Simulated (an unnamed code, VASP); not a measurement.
One calculation of Pb, two programs

Contents of INCAR:

```
PREC = Accurate ; ENCUT = 520
EDIFF = 1E-6 ; ISMEAR = -1
SIGMA = 0.08 ; LREAL = False
LASPH = True ; NELM = 100
ALGO = Normal ; ISIF = 2
LWAVE = False ; LCHARG = False
GGA = PE ; NBANDS = 21
```

KPOINTS

```
Automatic mesh
0
Gamma
  14 14 8
```

Contents of POSCAR:

```
Pb
1.0
    3.4566442775      0.0000000000      0.0000000000
   -1.7283221388      2.9935417561      0.0000000000
    0.0000000000      0.0000000000      5.5524820910
Pb
2
Direct
    0.3333333333      0.6666666667      0.2500000000
    0.6666666667      0.3333333333      0.7500000000
```

Input for the unnamed code:

```yaml
crystal:
  lattice:
    - [3.4566442775, 0.0, 0.0]
    - [-1.7283221388, 2.9935417561, 0.0]
    - [0.0, 0.0, 5.552482091]
  atoms:
    - { symbol: Pb, position: [0.3333333333, 0.6666666667, 0.25] }
    - { symbol: Pb, position: [0.6666666667, 0.3333333333, 0.75] }
kpoints:
  mp_grid: { grid: [14, 14, 8] }
scf:
  occupations: { method: fermi_dirac, width: 0.08 }
hamiltonian:
  xc: pbe
  pseudopotentials: { kind: all_electron, lapw: { basis_error: 0.0005 } }
output:
  forces: true
  stress: true
  eigenvalues: true
```

Change from the starting cell: volume scaled by 0.98.

Alike in both runs: task single point; functional PBE; k mesh 14 × 14 × 8; occupations fermi-dirac, width 0.08 eV; no spin polarisation.

```csv
,VASP,unnamed code
version,VASP 6.6.1,unnamed code
potentials or method,"VASP PAW PBE potentials, release 64 (Pb_d), cutoff 520 eV","all-electron LAPW, scalar-relativistic"
```

The unnamed code gave:

| Item | Value |
| --- | --- |
| pressure (GPa) | 5.3 |
| traceless stress, the component that is largest in VASP (GPa) | 1.41 |

Question: Estimate VASP's values.

Answer: Pressure (GPa): 5.2; traceless stress, the component that is largest in VASP (GPa): 1.40.

The unnamed code ran all-electron here, and VASP with PAW potentials.

Neither program's run includes spin-orbit coupling.
